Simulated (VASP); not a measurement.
# WS2 in VASP: settings compared

Aim: see how the results for WS2 move with the level of theory and the settings. Levels: r2SCAN, PBE0. Tasks: relaxation of cell and atoms, single point.

All numbers are computed with VASP 6.6.1; they aren't measurements. Logs are shortened: lines on timing, memory, paths and dates and some standing lists are left out, and cuts for length are marked.

### 1 The cell of the first run

The cell holds a slab with vacuum, 3 atoms: a = 3.184 Å, b = 3.184 Å, c = 16.951 Å, α = 90.00°, β = 90.00°, γ = 120.00°.

### 2 Relaxation of cell and atoms, r2SCAN

POSCAR

```
WS2
1.0
    3.1835163552      0.0000000000      0.0000000000
   -1.5917581776      2.7570060369      0.0000000000
    0.0000000000      0.0000000000     16.9505778900
W S
1 2
Direct
    0.0000000000      0.0000000000      0.0000000000
    0.3333333333      0.6666666667      0.0920005100
    0.3333333333      0.6666666667      0.9079994900
```

INCAR.step1

```
ALGO = Normal
EDIFF = 1E-4
ENCUT = 600
GGA = PE
ISMEAR = -1
LASPH = T
LCHARG = F
LREAL = F
LWAVE = T
NELM = 100
PREC = Accurate
SIGMA = 0.05
```

INCAR.step2

```
ALGO = Normal
EDIFF = 1E-6
EDIFFG = -0.01
ENCUT = 600
IBRION = 2
ISIF = 3
ISMEAR = -1
ISTART = 1
LASPH = T
LCHARG = F
LMIXTAU = T
LREAL = F
LWAVE = F
METAGGA = R2SCAN
NELM = 100
NSW = 60
PREC = Accurate
SIGMA = 0.05
```

KPOINTS

```
k-points
0
Gamma
  10 10 2
```

Potentials or basis: VASP PAW PBE potentials, release 64 (W_sv, S).

Command:

```sh
$ cat potpaw_PBE.64/W_sv/POTCAR potpaw_PBE.64/S/POTCAR > POTCAR
$ cp INCAR.step1 INCAR
$ mpirun -np 1 vasp_std > vasp.out
$ cp INCAR.step2 INCAR
$ mpirun -np 1 vasp_std > vasp.out
```

OUTCAR:

```text
EDIFF = 1E-6
   EDIFFG = -0.01
   ENCUT = 600
   IBRION = 2
   ISIF = 3
   ISMEAR = -1
   ISTART = 1
   LASPH = T
   LREAL = F
   METAGGA = R2SCAN
   NELM = 100
   NSW = 60
   PREC = Accurate

 ion  position               nearest neighbor table
   1  0.000  0.000  0.000-   2 2.41   3 2.41   2 2.41   3 2.41   2 2.41   3 2.41
   2  0.333  0.667  0.092-   1 2.41   1 2.41   1 2.41
   3  0.333  0.667  0.908-   1 2.41   1 2.41   1 2.41

  LATTYP: Found a hexagonal cell.
 ALAT       =     3.1835163552
 C/A-ratio  =     5.3244827413

  Lattice vectors:

 A1 = (   3.1835163552,   0.0000000000,   0.0000000000)
 A2 = (  -1.5917581776,   2.7570060369,   0.0000000000)
 A3 = (   0.0000000000,   0.0000000000,  16.9505778900)

Analysis of symmetry for initial positions (statically):
=====================================================================
 Subroutine PRICEL returns:
 Original cell was already a primitive cell.

 Routine SETGRP: Setting up the symmetry group for a
 hexagonal supercell.

 Subroutine GETGRP returns: Found 12 space group operations
 (whereof 12 operations were pure point group operations)
 out of a pool of 24 trial point group operations.

The static configuration has the point symmetry D_3h.

Analysis of symmetry for dynamics (positions and initial velocities):
=====================================================================
 Subroutine PRICEL returns:
 Original cell was already a primitive cell.

 Routine SETGRP: Setting up the symmetry group for a
 hexagonal supercell.

 Subroutine GETGRP returns: Found 12 space group operations
 (whereof 12 operations were pure point group operations)
 out of a pool of 24 trial point group operations.

The dynamic configuration has the point symmetry D_3h.

 Subroutine INISYM returns: Found 12 space group operations
 (whereof 12 operations are pure point group operations),
 and found     1 'primitive' translations

----------------------------------------------------------------------------------------

                                     Primitive cell

  volume of cell :     148.7748

  direct lattice vectors                    reciprocal lattice vectors
     3.183516355  0.000000000  0.000000000     0.314118066  0.181356150  0.000000000
    -1.591758178  2.757006037  0.000000000     0.000000000  0.362712300  0.000000000
     0.000000000  0.000000000 16.950577890     0.000000000  0.000000000  0.058995039

  length of vectors
     3.183516355  3.183516355 16.950577890     0.362712300  0.362712300  0.058995039

  position of ions in fractional coordinates (direct lattice)
     0.000000000  0.000000000  0.000000000
     0.333333333  0.666666667  0.092000510
     0.333333333  0.666666667  0.907999490

  ion indices of the primitive-cell ions
   primitive index   ion index
                 1           1
                 2           2
                 3           3

----------------------------------------------------------------------------------------

 KPOINTS: k-points

Automatic generation of k-mesh.
 Grid dimensions read from file:
 generate k-points for:   10   10    2

 Generating k-lattice:

  Cartesian coordinates                     Fractional coordinates (reciprocal lattice)
     0.031411807  0.018135615  0.000000000     0.100000000 -0.000000000  0.000000000
     0.000000000  0.036271230  0.000000000     0.000000000  0.100000000  0.000000000
     0.000000000  0.000000000  0.029497519     0.000000000  0.000000000  0.500000000

  Length of vectors
     0.036271230  0.036271230  0.029497519

  Shift w.r.t. Gamma in fractional coordinates (k-lattice)
     0.000000000  0.000000000  0.000000000

 Subroutine IBZKPT returns following result:
 ===========================================

 Found     28 irreducible k-points:

 Following reciprocal coordinates:
            Coordinates               Weight
  0.000000  0.000000  0.000000      1.000000
  0.100000  0.000000  0.000000      6.000000
  0.200000  0.000000  0.000000      6.000000
  0.300000  0.000000  0.000000      6.000000
  0.400000 -0.000000  0.000000      6.000000
  0.500000  0.000000  0.000000      3.000000
[... 16 lines left out ...]
  0.300000  0.100000  0.500000     12.000000
  0.400000  0.100000  0.500000     12.000000
 [... further k-points ...]
   k-points           NKPTS =     28   k-points in BZ     NKDIM =     28   number of bands    NBANDS=     17
   number of dos      NEDOS =    301   number of ions     NIONS =      3
   total plane-waves  NPLWV = 109760
   dimension x,y,z NGX =    28 NGY =   28 NGZ =  140
   dimension x,y,z NGXF=    56 NGYF=   56 NGZF=  280
   ions per type =               1   2
   NGX,Y,Z   is equivalent  to a cutoff of  14.62, 14.62, 13.73 a.u.
   NGXF,Y,Z  is equivalent  to a cutoff of  29.24, 29.24, 27.46 a.u.
 SYSTEM =  unknown system
   PREC   = accura    normal or accurate (medium, high low for compatibility)
   ISTART =      1    job   : 0-new  1-cont  2-samecut
   ICHARG =      0    charge: 1-file 2-atom 10-const
   ISPIN  =      1    spin polarized calculation?
   LNONCOLLINEAR =      F non collinear calculations
   LSORBIT =      F    spin-orbit coupling
   LASPH  =      T    aspherical Exc in radial PAW
   ENCUT  =  600.0 eV  44.10 Ry    6.64 a.u.   6.36  6.36 33.85*2*pi/ulx,y,z
   NELM   =    100;   NELMIN=  2; NELMDL=  0     # of ELM steps
   EDIFF  = 0.1E-05   stopping-criterion for ELM
   LREAL  =      F    real-space projection
   EDIFFG = -.1E-01   stopping-criterion for IOM
   NSW    =     60    number of steps for IOM
   IBRION =      2    ionic relax: 0-MD 1-quasi-New 2-CG
   NFREE  =      1    steps in history (QN), initial steepest desc. (CG)
   ISIF   =      3    stress and relaxation
   ISYM   =      2    0-nonsym 1-usesym 2-fastsym
   POTIM  = 0.5000    time-step for ionic-motion
   TEBEG  =    0.0;   TEEND  =   0.0 temperature during run
   PSTRESS=    0.0 pullay stress
   NELECT =      26.0000    total number of electrons
   NUPDOWN=      -1.0000    fix difference up-down
   EMIN   =  10.00;   EMAX   =-10.00  energy-range for DOS
   EFERMI =   0.00;   METHOD = LEGACY
   ISMEAR =    -1;   SIGMA  =   0.05  broadening in eV -4-tet -1-fermi 0-gaus
   EFERMI_NEDOS =   21; number of points for ismear=-14 and -15
   IALGO  =     38    algorithm
   IMIX   =      4    mixing-type and parameters
     AMIX     =   0.40;   BMIX     =  1.00
     AMIX_MAG =   1.60;   BMIX_MAG =  1.00
  volume/ion in A,a.u.               =      49.59       334.66
  Fermi-wavevector in a.u.,A,eV,Ry     =   0.915285  1.729637 11.398226  0.837746
  Thomas-Fermi vector in A             =   2.040009
   LORBIT       =      0    0 simple, 1 ext, 2 COOP (PROOUT), +10 PAW based schemes
   METAGGA = R2SCAN    functional components
   LHFCALC =     F    Hartree Fock is set to
   AEXX    =    0.0000 exact exchange contribution
   IVDW    =     0    specifies the selected vdW correction
   LEPSILON=     F    determine dielectric tensor
   LRPA    =     F    only Hartree local field effects (RPA)
 conjugate gradient relaxation of ions
 non-spin polarized calculation
  energy-cutoff  :      600.00
  volume of cell :      148.77
 maximum number of plane-waves:      5005
 NGX is ok and might be reduce to    28
   NGX = 13   NGY = 13   NGZ = 67

 number of electron      25.9999999 magnetization

 Free energy of the ion-electron system (eV)
  ---------------------------------------------------
  ext. energy  EPLUGINS =         0.00000000
  ---------------------------------------------------
  free energy    TOTEN  =       -70.04217292 eV

  energy without entropy =      -70.04217292  energy(sigma->0) =      -70.04217292

 E-fermi :  -0.3496     XC(G=0):  -4.5952

 val. band max:       -1.3858578619   @ k =   0.0000   0.0000   0.5000
 cond. band min:       0.7178458937   @ k =   0.3000   0.3000   0.5000
 fundamental gap:      2.1037037556
 Fermi energy:        -0.3495587177

 k-point     1 :       0.0000    0.0000    0.0000
  band No.  band energies     occupation
      1     -77.3648      2.00000
      2     -40.9501      2.00000
      3     -40.7989      2.00000
      4     -40.7989      2.00000
      5     -16.8779      2.00000
      6     -15.1425      2.00000
[... 9 lines left out ...]
     16       1.8353      0.00000
     17       1.8353      0.00000

 k-point     2 :       0.1000    0.0000    0.0000
  band No.  band energies     occupation
      1     -77.3630      2.00000
      2     -40.9437      2.00000
      3     -40.8336      2.00000
      4     -40.8069      2.00000
      5     -16.7078      2.00000
      6     -15.0822      2.00000
[... 9 lines left out ...]
     16       1.6866      0.00000
     17       1.9872      0.00000

 k-point     3 :       0.2000    0.0000    0.0000
  band No.  band energies     occupation
      1     -77.3582      2.00000
      2     -40.9270      2.00000
      3     -40.9234      2.00000
      4     -40.8279      2.00000
      5     -16.2357      2.00000
      6     -14.9158      2.00000
[... 9 lines left out ...]
     16       1.7777      0.00000
     17       2.6338      0.00000

 k-point     4 :       0.3000    0.0000    0.0000
  band No.  band energies     occupation
      1     -77.3523      2.00000
      2     -41.0327      2.00000
      3     -40.9062      2.00000
      4     -40.8537      2.00000
      5     -15.5800      2.00000
      6     -14.6898      2.00000
[... 9 lines left out ...]
     16       2.3634      0.00000
     17       3.1997      0.00000
[... 343 lines left out ...]
      1     -77.3544      2.00000
      2     -40.9868      2.00000
      3     -40.9134      2.00000
      4     -40.8534      2.00000
      5     -15.8186      2.00000
      6     -14.7691      2.00000
[... 9 lines left out ...]
     16       1.8612      0.00000
     17       3.2190      0.00000

 k-point    23 :       0.3000    0.1000    0.5000
  band No.  band energies     occupation
      1     -77.3491      2.00000
      2     -41.0784      2.00000
      3     -40.8946      2.00000
      4     -40.8830      2.00000
      5     -15.1672      2.00000
      6     -14.5462      2.00000
[... 9 lines left out ...]
     16       2.4470      0.00000
     17       3.5681      0.00000

 k-point    24 :       0.4000    0.1000    0.5000
  band No.  band energies     occupation
      1     -77.3458      2.00000
      2     -41.1344      2.00000
      3     -40.9013      2.00000
      4     -40.8830      2.00000
      5     -14.7000      2.00000
      6     -14.3931      2.00000
[... 9 lines left out ...]
     16       2.9874      0.00000
     17       3.4463      0.00000

 [... further k-points ...]

------------------------ aborting loop because EDIFF is reached ----------------------------------------

  FORCE on cell =-STRESS in cart. coord.  units (eV):
  Direction    XX          YY          ZZ          XY          YZ          ZX
  --------------------------------------------------------------------------------------
  -------------------------------------------------------------------------------------
  Total       -0.0188512     -0.0188512     -0.0233170      0.0000000      0.0000000      0.0000000
  in kB       -0.2030111     -0.2030111     -0.2511046      0.0000000      0.0000000      0.0000000
  external PRESSURE =      -0.2190423 kB  Pullay stress =       0.0000000 kB

 VOLUME and BASIS-vectors are now :
 -----------------------------------------------------------------------------
  energy-cutoff  :      600.00
  volume of cell :      148.77
      direct lattice vectors                 reciprocal lattice vectors
     3.183516355  0.000000000  0.000000000     0.314118066  0.181356150  0.000000000
    -1.591758178  2.757006037  0.000000000     0.000000000  0.362712300  0.000000000
     0.000000000  0.000000000 16.950577890     0.000000000  0.000000000  0.058995039

 POSITION                                       TOTAL-FORCE (eV/Angst)
 -----------------------------------------------------------------------------------
      0.00000      0.00000      0.00000        -0.000000      0.000000      0.000000
     -0.00000      1.83800      1.55946         0.000000     -0.000000     -0.002300
     -0.00000      1.83800     15.39112         0.000000     -0.000000      0.002300
 -----------------------------------------------------------------------------------
    total drift:                               -0.000001      0.000000     -0.000000

  FREE ENERGIE OF THE ION-ELECTRON SYSTEM (eV)
  ---------------------------------------------------
  free  energy   TOTEN  =       -70.0421729155 eV

  energy  without entropy=      -70.0421729154  energy(sigma->0) =      -70.04217292

 reached required accuracy - stopping structural energy minimisation
```

Wall time 4.6 min (1 thread of Intel Xeon 6975P-C (Granite Rapids), shared host); peak memory 0.4 GiB.

Results:

| Item | Value |
| --- | --- |
| Free energy | -70.0422 eV |
| Band gap on the k mesh | 2.10 eV (least direct gap 2.28 eV) |

Forces on the atoms (eV/Å):
```
W    0.000  0.000  0.000
S    0.000  0.000 -0.002
S    0.000  0.000  0.002
```

Final structure:
```xyz
3
Lattice="3.1835 0.0000 0.0000 -1.5918 2.7570 0.0000 0.0000 0.0000 16.9506" Properties=species:S:1:pos:R:3 pbc="T T T"
W     0.0000    0.0000    0.0000
S     0.0000    1.8380    1.5595
S     0.0000    1.8380   15.3911
```

Caveat: the relaxation stopped at its first step, so nothing moved; the PAW data sets were made with another functional, which shifts forces and pressure a little; spin-orbit coupling is left out, which moves the levels of the heavy elements.

[end of part 1 of 2]
